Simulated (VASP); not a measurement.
A run of VASP 6.6.1:

File POSCAR:

```
NaF
1.0
    2.2970715533      2.2970715533      0.0000000000
   -2.2970715533      2.2970715533      0.0000000000
    0.0000000000      2.2970715533      2.2970715533
Na F
1 1
Direct
    0.0000000000      0.0000000000      0.0000000000
    0.5000000000      0.5000000000      0.0000000000
```

File INCAR.step1:

```
SYSTEM = NaF
PREC     = Accurate       ! precision mode
ENCUT    = 1250           ! plane-wave cutoff, eV
ISMEAR   = 0              ! smearing method
SIGMA    = 0.01           ! smearing width, eV
LREAL    = .FALSE.        ! projectors in reciprocal space
LASPH    = .TRUE.         ! aspherical terms in the spheres
NELM     = 120            ! most SCF steps
GGA      = PE             ! functional
ALGO     = Normal         ! electronic algorithm
EDIFF    = 1E-5           ! SCF threshold, eV
LWAVE    = .TRUE.         ! write WAVECAR
LCHARG   = .FALSE.        ! write CHGCAR
GGA_COMPAT= .FALSE.      
IBRION   = 2              ! ionic algorithm
ISIF     = 3              ! what is computed and relaxed
EDIFFG   = -0.005         ! ionic threshold
NELMIN   = 4            
NSW      = 100            ! ionic steps
```

File INCAR.step2:

```
SYSTEM = NaF
PREC     = Accurate       ! precision mode
ENCUT    = 1250           ! plane-wave cutoff, eV
EDIFF    = 1E-7           ! SCF threshold, eV
ISMEAR   = 0              ! smearing method
SIGMA    = 0.01           ! smearing width, eV
LREAL    = .FALSE.        ! projectors in reciprocal space
LASPH    = .TRUE.         ! aspherical terms in the spheres
NELM     = 120            ! most SCF steps
ALGO     = Normal         ! electronic algorithm
ISIF     = 3              ! what is computed and relaxed
LWAVE    = .FALSE.        ! write WAVECAR
LCHARG   = .FALSE.        ! write CHGCAR
METAGGA  = R2SCAN         ! meta-GGA
LMIXTAU  = .TRUE.       
IBRION   = 2              ! ionic algorithm
NSW      = 100            ! ionic steps
EDIFFG   = -0.002         ! ionic threshold
PSTRESS  = -20.0        
ISTART   = 1            
GGA_COMPAT= .FALSE.      
NELMIN   = 4
```

KPOINTS

```
regular mesh
0
G
  8 8 8
  0 0 0
```

Potentials or basis: VASP PAW PBE potentials, release 64 (Na_sv, F).

The run is started by

```console
$ cat potpaw_PBE.64/Na_sv/POTCAR potpaw_PBE.64/F/POTCAR > POTCAR
$ cp INCAR.step1 INCAR
$ mpirun -np 1 vasp_std > vasp.out
$ cp INCAR.step2 INCAR
$ mpirun -np 1 vasp_std > vasp.out
```

Hardware: 1 thread of Intel(R) Xeon(R) Platinum 8375C CPU @ 2.90GHz (Ice Lake), with other jobs on the host.

Problem. Estimate the wall time of this run.

Solution. Wall time 6.2 min on 1 thread of Intel(R) Xeon(R) Platinum 8375C CPU @ 2.90GHz (Ice Lake), with other jobs on the host, peak memory 0.27 GiB. Counts: k points 29, ion steps 4.
